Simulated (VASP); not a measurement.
Here is a VASP 6.6.1 calculation.

The input INCAR:

```
PREC = Accurate
ENCUT = 520
EDIFF = 1E-6
ISMEAR = 0
SIGMA = 0.15
LREAL = F
LASPH = T
NELM = 80
ALGO = Normal
ISIF = 2
LWAVE = F
LCHARG = T
GGA = PE
IVDW = 12
LELF = T
LVHAR = T
NBANDS = 28
```

KPOINTS

```
regular mesh
0
Gamma
  12 12 10
```

File POSCAR:

```
SnO
1.0
    3.8370963224      0.0000000000      0.0000000000
    0.0000000000      3.8370963224      0.0000000000
    0.0000000000      0.0000000000      4.7621285948
Sn O
2 2
Direct
    0.0000000000      0.5000000000      0.2432422113
    0.5000000000      0.0000000000      0.7567577887
    0.0000000000      0.0000000000      0.0000000000
    0.5000000000      0.5000000000      0.0000000000
```

Potentials or basis: VASP PAW PBE potentials, release 64 (Sn_d, O).

Run with:

```bash
$ cat potpaw_PBE.64/Sn_d/POTCAR potpaw_PBE.64/O/POTCAR > POTCAR
$ mpirun -np 1 vasp_std > vasp.out
```

Question: What does it give for the pressure?

Answer: 0.2 GPa.

Question: Estimate the dispersion energy per atom.

Answer: -0.235 eV.

Question: Estimate the largest force.

Answer: 0.085 eV/Å.

Forces in eV/Å, atoms in the order of the input:
```
Sn   0.000  0.000  0.085
Sn   0.000  0.000 -0.085
O    0.000  0.000  0.000
O    0.000  0.000  0.000
```

Caveat: pairwise dispersion overbinds metals, which lowers pressure and volume.

The PBE+D3(BJ) single point behind this (4 atoms in its input) took 3.1 min (wall time) on one MPI rank of AMD EPYC 9R45 (Zen 5). The host was shared, so the time is rough.
